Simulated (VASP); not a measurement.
Input of a VASP 6.6.1 run:

File INCAR:

```
SYSTEM = TiHg
PREC     = Accurate       ! precision mode
ENCUT    = 520            ! plane-wave cutoff, eV
EDIFF    = 1E-6           ! SCF threshold, eV
ISMEAR   = -1             ! smearing method
SIGMA    = 0.08           ! smearing width, eV
LREAL    = .FALSE.        ! projectors in reciprocal space
LASPH    = .TRUE.         ! aspherical terms in the spheres
NELM     = 60             ! most SCF steps
ALGO     = Normal         ! electronic algorithm
ISIF     = 2              ! what is computed and relaxed
LWAVE    = .FALSE.        ! write WAVECAR
LCHARG   = .TRUE.         ! write CHGCAR
LELF     = .TRUE.         ! ELF
LVHAR    = .TRUE.       
NBANDS   = 19             ! bands
```

KPOINTS

```
regular mesh
0
G
  14 14 10
  0 0 0
```

The input POSCAR:

```
TiHg
1.0
    2.9488200000      0.0000000000      0.0000000000
    0.0000000000      2.9488200000      0.0000000000
    0.0000000000      0.0000000000      4.0410000000
Ti Hg
1 1
Direct
    0.5000000000      0.5000000000      0.5000000000
    0.0000000000      0.0000000000      0.0000000000
```

Potentials or basis: VASP PAW LDA potentials, release 64 (Ti_sv, Hg).

The run is started by

```console
$ cat potpaw_LDA.64/Ti_sv/POTCAR potpaw_LDA.64/Hg/POTCAR > POTCAR
$ mpirun -np 1 vasp_std > vasp.out
```

Q: Predict the band gap on the k mesh.

A: Zero (bands 12 and 13 overlap by 1.23 eV).

Q: Estimate the pressure.

A: -1.1 GPa.

Stress tensor (GPa, compression positive):
```
-1.02  0.00  0.00
 0.00 -1.02  0.00
 0.00  0.00 -1.25
```

Caveat: the cell differs from its parent crystal (equal xx and yy strain of -2 %); spin-orbit coupling is left out, which moves the levels of the heavy elements.

Run time: the LDA single point behind this (2 atoms in its input) took 46 s of wall time on one MPI rank of Intel Xeon Platinum 8488C (Sapphire Rapids). The host was shared, so the time is rough.
